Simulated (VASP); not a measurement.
# FeCo (Pm-3m) in VASP: further runs

The runs below take FeCo through single point, relaxation of cell and atoms, with PBE.

All numbers are computed with VASP 6.6.1; they aren't measurements. Logs are shortened: lines on timing, memory, paths and dates and some standing lists are left out, and cuts for length are marked.

## (1) The cell of the first run

The structure is cubic, space group Pm-3m (No. 221). The conventional cell has a = 2.845 Å, b = 2.845 Å, c = 2.845 Å, α = 90.00°, β = 90.00°, γ = 90.00°. Within 3.3 Å of Fe (site symmetry m-3m) lie 8 Co at 2.46 Å and 6 Fe at 2.84 Å. Co (site symmetry m-3m) has 8 Fe at 2.46 Å and 6 Co at 2.84 Å within 3.3 Å.

## (2) Single point, PBE, collinear spin, ferromagnetic start

INCAR

```
SYSTEM = FeCo
PREC = Accurate
ENCUT = 600
EDIFF = 1E-6
ISMEAR = 0
SIGMA = 0.1
LREAL = .FALSE.
LASPH = .TRUE.
NELM = 200
ALGO = Normal
ISIF = 2
LWAVE = .FALSE.
LCHARG = .FALSE.
ISPIN = 2
MAGMOM = 3.17 2.08
LORBIT = 11
LMAXMIX = 4
GGA = PE
NBANDS = 20
GGA_COMPAT = .FALSE.
```

KPOINTS

```
Automatic mesh
0
G
  14 14 14
  0 0 0
```

POSCAR

```
FeCo
1.0
    2.8449632931      0.0000000000      0.0000000000
    0.0000000000      2.8449632931      0.0000000000
    0.0000000000      0.0000000000      2.8449632931
Fe Co
1 1
Direct
    0.5000000000      0.5000000000      0.5000000000
    0.0000000000      0.0000000000      0.0000000000
```

Potentials or basis: VASP PAW PBE potentials, release 64 (Fe, Co).

On the command line:

```bash
> cat potpaw_PBE.64/Fe/POTCAR potpaw_PBE.64/Co/POTCAR > POTCAR
> mpirun -np 1 vasp_std > vasp.out
```

OUTCAR:

```text
SYSTEM = FeCo
   PREC = Accurate
   ENCUT = 600
   EDIFF = 1E-6
   ISMEAR = 0
   LREAL = .FALSE.
   LASPH = .TRUE.
   NELM = 200
   ISIF = 2
   ISPIN = 2
   LORBIT = 11
   GGA = PE

 ion  position               nearest neighbor table
   1  0.500  0.500  0.500-   2 2.46   2 2.46   2 2.46   2 2.46   2 2.46   2 2.46   2 2.46   2 2.46

   2  0.000  0.000  0.000-   1 2.46   1 2.46   1 2.46   1 2.46   1 2.46   1 2.46   1 2.46   1 2.46

  LATTYP: Found a simple cubic cell.
 ALAT       =     2.8449632931

  Lattice vectors:

 A1 = (   2.8449632931,   0.0000000000,   0.0000000000)
 A2 = (   0.0000000000,   2.8449632931,   0.0000000000)
 A3 = (   0.0000000000,   0.0000000000,   2.8449632931)

Analysis of symmetry for initial positions (statically):
=====================================================================
 Subroutine PRICEL returns:
 Original cell was already a primitive cell.

 Routine SETGRP: Setting up the symmetry group for a
 simple cubic supercell.

 Subroutine GETGRP returns: Found 48 space group operations
 (whereof 48 operations were pure point group operations)
 out of a pool of 48 trial point group operations.

The static configuration has the point symmetry O_h .

Analysis of symmetry for dynamics (positions and initial velocities):
=====================================================================
 Subroutine PRICEL returns:
 Original cell was already a primitive cell.

 Routine SETGRP: Setting up the symmetry group for a
 simple cubic supercell.

 Subroutine GETGRP returns: Found 48 space group operations
 (whereof 48 operations were pure point group operations)
 out of a pool of 48 trial point group operations.

The dynamic configuration has the point symmetry O_h .

Analysis of structural, dynamic, and magnetic symmetry:
=====================================================================
 Subroutine PRICEL returns:
 Original cell was already a primitive cell.

 Routine SETGRP: Setting up the symmetry group for a
 simple cubic supercell.

 Subroutine GETGRP returns: Found 48 space group operations
 (whereof 48 operations were pure point group operations)
 out of a pool of 48 trial point group operations.

The overall configuration has the point symmetry O_h .

 Subroutine INISYM returns: Found 48 space group operations
 (whereof 48 operations are pure point group operations),
 and found     1 'primitive' translations

[... 115 lines left out ...]
  volume/ion in A,a.u.               =      11.51        77.70
  Fermi-wavevector in a.u.,A,eV,Ry     =   1.479612  2.796061 29.786572  2.189251
  Thomas-Fermi vector in A             =   2.593748
   LORBIT       =     11    0 simple, 1 ext, 2 COOP (PROOUT), +10 PAW based schemes
   GGA     = PE    functional components
   LHFCALC =     F    Hartree Fock is set to
   AEXX    =    0.0000 exact exchange contribution
   IVDW    =     0    specifies the selected vdW correction
   LEPSILON=     F    determine dielectric tensor
   LRPA    =     F    only Hartree local field effects (RPA)
 spin polarized calculation
 Gauss-broadening in eV      SIGMA  =   0.10
  energy-cutoff  :      600.00
  volume of cell :       23.03
 maximum number of plane-waves:       804
 NGX is ok and might be reduce to    24
   NGX = 11   NGY = 11   NGZ = 11

 number of electron      16.9999999 magnetization       4.5287798

 Free energy of the ion-electron system (eV)
  ---------------------------------------------------
  ext. energy  EPLUGINS =         0.00000000
  ---------------------------------------------------
  free energy    TOTEN  =       -15.40737865 eV

  energy without entropy =      -15.40042405  energy(sigma->0) =      -15.40390135

 E-fermi :   8.1012     XC(G=0): -13.0462

 val. band max:        8.0914576439   @ k =   0.2857   0.2857   0.0000
 cond. band min:       8.1113852686   @ k =   0.4286   0.1429   0.0714
 fundamental gap:      0.0199276248
 Fermi energy:         8.1011569092

 spin component 1

 k-point     1 :       0.0000    0.0000    0.0000
  band No.  band energies     occupation
      1      -0.9302      1.00000
      2       2.6865      1.00000
      3       2.6865      1.00000
      4       4.9790      1.00000
      5       4.9790      1.00000
      6       4.9790      1.00000
[... 541 lines left out ...]
     19      30.8072      0.00000
     20      33.2276      0.00000

 [... further k-points ...]

 spin component 2

 k-point     1 :       0.0000    0.0000    0.0000
  band No.  band energies     occupation
      1      -0.7765      1.00000
      2       4.5823      1.00000
      3       4.5823      1.00000
      4       6.9086      1.00000
      5       6.9086      1.00000
      6       6.9086      1.00000
[... 541 lines left out ...]
     19      31.1636      0.00000
     20      33.6710      0.00000

 [... further k-points ...]

------------------------ aborting loop because EDIFF is reached ----------------------------------------

  FORCE on cell =-STRESS in cart. coord.  units (eV):
  Direction    XX          YY          ZZ          XY          YZ          ZX
  --------------------------------------------------------------------------------------
  -------------------------------------------------------------------------------------
  Total       -0.0629544     -0.0629544     -0.0629544      0.0000000      0.0000000     -0.0000000
  in kB       -4.3803273     -4.3803273     -4.3803273      0.0000000      0.0000000     -0.0000000
  external PRESSURE =      -4.3803273 kB  Pullay stress =       0.0000000 kB

 VOLUME and BASIS-vectors are now :
 -----------------------------------------------------------------------------
  energy-cutoff  :      600.00
  volume of cell :       23.03
      direct lattice vectors                 reciprocal lattice vectors
     2.844963293  0.000000000  0.000000000     0.351498384  0.000000000  0.000000000
     0.000000000  2.844963293  0.000000000     0.000000000  0.351498384  0.000000000
     0.000000000  0.000000000  2.844963293     0.000000000  0.000000000  0.351498384

 POSITION                                       TOTAL-FORCE (eV/Angst)
 -----------------------------------------------------------------------------------
      1.42248      1.42248      1.42248         0.000000      0.000000      0.000000
      0.00000      0.00000      0.00000         0.000000      0.000000      0.000000
 -----------------------------------------------------------------------------------
    total drift:                                0.000000      0.000000     -0.000000

  FREE ENERGIE OF THE ION-ELECTRON SYSTEM (eV)
  ---------------------------------------------------
  free  energy   TOTEN  =       -15.4073786490 eV

  energy  without entropy=      -15.4004240528  energy(sigma->0) =      -15.40390135

 total charge

# of ion       s       p       d       tot
------------------------------------------
    1        0.472   0.528   6.150   7.150
    2        0.483   0.511   7.241   8.234
--------------------------------------------------
tot          0.955   1.038  13.391  15.384

 magnetization (x)

# of ion       s       p       d       tot
------------------------------------------
    1        0.001  -0.043   2.825   2.783
    2       -0.011  -0.052   1.828   1.764
--------------------------------------------------
tot         -0.010  -0.095   4.653   4.548
```

It took 3 min on 1 thread of Oxide Virtual Turin-like, shared host; peak memory 0.2 GiB.

What came out:

| Quantity | Value |
| --- | --- |
| Free energy | -15.4074 eV |
| Pressure | -0.4 GPa |
| Net moment | 4.53 μB per cell |
| Site moments | Fe +2.78; Co +1.76 μB |
| Valence electrons inside the program's atomic spheres | Fe 7.15; Co 8.23 |

## (3) Relaxation of cell and atoms, PBE, collinear spin, ferromagnetic start

INCAR

```
  PREC = Accurate
  ENCUT = 600
  EDIFF = 1E-7
  ISMEAR = 0
  SIGMA = 0.1
  LREAL = False
  LASPH = True
  NELM = 200
  ALGO = Normal
  ISIF = 3
  LWAVE = False
  LCHARG = False
  ISPIN = 2
  MAGMOM = 3.17 2.08
  LORBIT = 11
  LMAXMIX = 4
  GGA = PE
  IBRION = 2
  NSW = 80
  EDIFFG = -0.01
  GGA_COMPAT = False
  NELMIN = 4
```

KPOINTS

```
Automatic mesh
0
Gamma
  14 14 14
```

POSCAR

```
FeCo
1.0
    2.8433307418      0.0000000000      0.0000000000
    0.0000000000      2.8433307418      0.0000000000
    0.0000000000      0.0000000000      2.8433307418
Fe Co
1 1
Direct
    0.5000000000      0.5000000000      0.5000000000
    0.0000000000      0.0000000000      0.0000000000
```

Potentials or basis: VASP PAW PBE potentials, release 64 (Fe, Co).

On the command line:

```bash
> cat potpaw_PBE.64/Fe/POTCAR potpaw_PBE.64/Co/POTCAR > POTCAR
> mpirun -np 1 vasp_std > vasp.out
```

It took 4.7 min on 1 thread of Oxide Virtual Turin-like, shared host; peak memory 0.19 GiB.

The run converged. Its results:

```yaml
Free_energy: -15.4075 eV
Relaxed_volume: 11.48 Å³/atom
Relaxed_cell: a = 2.842 Å, b = 2.842 Å, c = 2.842 Å, α = 90.00°, β = 90.00°, γ = 90.00°
Space_group_after_relaxing_to_0.1_Å: Pm-3m (No. 221)
Energy_gained_by_relaxing: 0.0 meV/atom
Ionic_steps: 3
Pressure_after_relaxing: 0.0 GPa
Net_moment: 4.53 μB per cell
Site_moments: Fe +2.78; Co +1.76 μB
Valence_electrons_inside_the_program's_atomic_spheres: Fe 7.16; Co 8.24
```

Final structure:
```
Fe Co
1.0
     2.84227    0.00000    0.00000
     0.00000    2.84227    0.00000
     0.00000    0.00000    2.84227
Fe Co
1 1
Direct
  0.50000 0.50000 0.50000
  0.00000 0.00000 0.00000
```

Levels at points of the mesh, in eV from the Fermi level:
Spin up:
```tsv
k point	band 7	band 8	band 9	band 10	band 11	band 12	band 13	band 14	band 15
(0.00, 0.00, 0.00)	-2.03	-2.03	-0.93	-0.93	-0.93	9.10	9.10	9.10	14.68
(0.50, 0.00, 0.00)	-2.61	-2.61	-2.11	-1.98	-0.91	-0.63	15.97	15.97	16.15
(0.50, 0.50, 0.00)	-1.89	-1.77	-0.68	-0.68	-0.16	-0.16	6.07	6.27	17.71
(0.50, 0.50, 0.50)	-1.92	-1.92	-1.74	-1.74	7.62	7.62	7.62	7.70	7.70
```
Spin down:
```tsv
k point	band 2	band 3	band 4	band 5	band 6	band 7	band 8	band 9	band 10	band 11
(0.00, 0.00, 0.00)	-3.53	-3.53	-1.20	-1.20	-1.20	0.78	0.78	1.49	1.49	1.49
(0.50, 0.00, 0.00)	-4.62	-1.68	-1.17	-1.16	-1.16	-0.41	-0.32	-0.32	0.65	1.19
(0.50, 0.50, 0.00)	-4.17	-2.32	-2.32	-0.07	-0.07	0.49	0.57	0.77	1.45	1.71
(0.50, 0.50, 0.50)	-2.65	-2.65	-2.26	-2.26	-2.26	0.61	0.61	1.49	1.49	8.39
```
